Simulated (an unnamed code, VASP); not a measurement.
# Two plane-wave programs on HgTe

```xyz
2
Lattice="0.0000 3.2892 3.2892 3.2892 0.0000 3.2892 3.2892 3.2892 0.0000" Properties=species:S:1:pos:R:3 pbc="T T T"
Hg    0.0000    0.0000    0.0000
Te    1.6446    1.6446    1.6446
```

Alike in both runs: task single point; functional r2SCAN; k mesh 6 × 6 × 6; occupations fermi-dirac, width 0.02 eV; no spin polarisation.

```csv
,VASP,unnamed code
version,VASP 6.6.1,unnamed code
potentials or method,"VASP PAW PBE potentials, release 64 (Hg, Te)","plane waves, PAW"
plane-wave cutoff (eV),520,500
valence electrons in the cell,18,36
```

```tsv
	VASP	unnamed code	unnamed code less VASP
pressure (GPa)	0.0	0.0	-0.06
```

VASP's potentials were made for PBE, not for r2SCAN. With one functional, cell and mesh, what is left measures potentials, basis and numerics. VASP's potentials hold 18 valence electrons a cell and the unnamed code's 36, so a difference there can come from the potentials and not from the codes.

Neither program's run includes spin-orbit coupling.

How long it took:

- unnamed code: 4 s of wall time on 2 threads (processor not recorded), started by `dft run input.yaml --threads 2 --pin off --max-ram 2211MiB --backend cpu --events-out ev --progress --plain --runs-dir out`.

Each run was timed once on a host shared with other jobs, which can slow it. A run may also have computed things that aren't shown. The unnamed code was a development build. These times show the scale of the cost.
